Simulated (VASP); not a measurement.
**SrCl2: relaxation of cell and atoms with PBEsol**

Crystal: SrCl2.

```
Sr Cl
1.0
     4.24796    0.00000    0.00000
    -2.12398    3.67884    0.00000
     0.00000    0.00000    6.85284
Sr Cl
1 2
Direct
  0.00000 0.00000 0.00000
  0.33333 0.66667 0.25200
  0.66667 0.33333 0.74800
```

* Program: VASP 6.6.1
* Task: relaxation of cell and atoms
* Functional: PBEsol
* Potentials or basis: VASP PAW PBE potentials, release 64 (Sr_sv, Cl)
* Cutoff: 600 eV
* k mesh: 10 × 10 × 6
* Occupations: gaussian, width 0.05 eV
* Spin: no spin polarisation
* Dipole correction: no
* Further INCAR settings: ALGO = Normal; EDIFF = 1e-06; IBRION = 2; EDIFFG = -0.01; NSW = 80; ISIF = 3

* Relaxed volume: 33.11 Å³/atom
* Relaxed cell: a = 4.389 Å, b = 4.389 Å, c = 5.955 Å, α = 90.00°, β = 90.00°, γ = 120.00°
* Space group after relaxing (to 0.1 Å): P-3m1 (No. 164)
* Energy gained by relaxing: 94.6 meV/atom
* Ionic steps: 13
* Pressure after relaxing: 0.0 GPa
* Band gap on the k mesh: 5.18 eV

Step by step:
| step | energy change (eV) | largest force (eV/Å) | pressure (GPa) | volume (Å³) |
| --- | --- | --- | --- | --- |
| 1 | 0.0000 | 0.9454 | -2.66 | 107.09 |
| 2 | -0.1886 | 0.3520 | -0.01 | 98.13 |
| 3 | -0.2000 | 0.1546 | 1.00 | 95.65 |
| 4 | -0.2412 | 0.1448 | 0.52 | 97.22 |
| 5 | -0.2758 | 0.1305 | -0.83 | 101.61 |
| 6 | -0.2789 | 0.1347 | -0.51 | 100.59 |
| 7 | -0.2837 | 0.0023 | 0.09 | 98.88 |
| 8 | -0.2837 | 0.0084 | 0.06 | 99.01 |
| 9 | -0.2837 | 0.0111 | 0.04 | 99.04 |
| 10 | -0.2838 | 0.0107 | 0.03 | 99.15 |
| 11 | -0.2838 | 0.0099 | -0.05 | 99.49 |
| 12 | -0.2838 | 0.0101 | -0.02 | 99.34 |
| 13 | -0.2838 | 0.0014 | 0.01 | 99.34 |

Final structure:
```yaml
crystal:
  lattice:
    - [4.38906, 0.00000, 0.00000]
    - [-2.19453, 3.80103, 0.00000]
    - [0.00000, 0.00000, 5.95462]
  atoms:
    - { symbol: Sr, position: [0.00000, 0.00000, 0.00000] }
    - { symbol: Cl, position: [0.33333, 0.66667, 0.23206] }
    - { symbol: Cl, position: [0.66667, 0.33333, 0.76794] }
```

Levels at points of the mesh, in eV from the valence-band top:
```tsv
k point	band 10	band 11	band 12	band 13	band 14	band 15
(0.00, 0.00, 0.00)	-0.36	-0.36	0.00	5.18	6.70	6.70
(0.50, 0.00, 0.00)	-0.86	-0.72	-0.68	5.65	7.10	8.03
(0.00, 0.00, 0.50)	-0.71	-0.45	-0.45	6.47	6.55	6.55
(0.50, 0.00, 0.50)	-0.70	-0.53	-0.27	6.07	7.54	7.87
```

Wall time 23 min on 1 thread of Oxide Virtual Turin-like Processor, with other jobs on the host, peak memory 0.33 GiB.

Caveat: the PAW data sets were made with another functional, which shifts forces and pressure a little. A k mesh can miss the band edges.
